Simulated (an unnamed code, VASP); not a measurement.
## One calculation of V, two programs

```
V
1.0
    -1.47500    1.47500    1.47500
     1.47500   -1.47500    1.47500
     1.47500    1.47500   -1.47500
V
1
Direct
  0.00000 0.00000 0.00000
```

Alike in both runs: task relaxation of cell and atoms; functional LDA; k mesh 20 × 20 × 20; occupations gaussian, width 0.1 eV; no spin polarisation.

```csv
,VASP,unnamed code
version,VASP 6.6.1,unnamed code
potentials or method,"VASP PAW LDA potentials, release 64 (V_sv)","scalar-relativistic, plane waves, PAW"
plane-wave cutoff (eV),500,420
valence electrons in the cell,13,13
```

```tsv
	VASP	unnamed code	unnamed code less VASP
gap on the k mesh at the Fermi level, each at its own relaxed structure (eV)	none	none	-
relaxed volume (Å³/atom)	12.56	12.54	-0.024
relaxed length of the cell vector where the two differ most in proportion (Å)	2.536	2.535	-0.0016
```

The unnamed code warns that its potentials were made for another functional, while VASP's fit it. LDA's correlation is that of Perdew and Zunger in VASP and of Perdew and Wang (1992) in the unnamed code. A gap of «none» marks a metal or a gap that the smearing closes.

How long it took:

|  | VASP | unnamed code |
| --- | --- | --- |
| wall time | not given | 3.9 s |
| run on | 1 core | 2 threads |
| processor | Intel Xeon (Emerald Rapids) | AMD EPYC 7R13 (Zen 3) |
| launch command | `mpirun -np 1 vasp_std > vasp.out` | `dft run input.yaml --threads 2 --pin off --max-ram 22528MiB --backend cpu --events-out ev --progress --plain --runs-dir out` |

Each time is that of a single run on a host shared with other jobs, which can slow it. The unnamed code's time covers its whole relaxation, of 4 steps. The unnamed code was a development build.
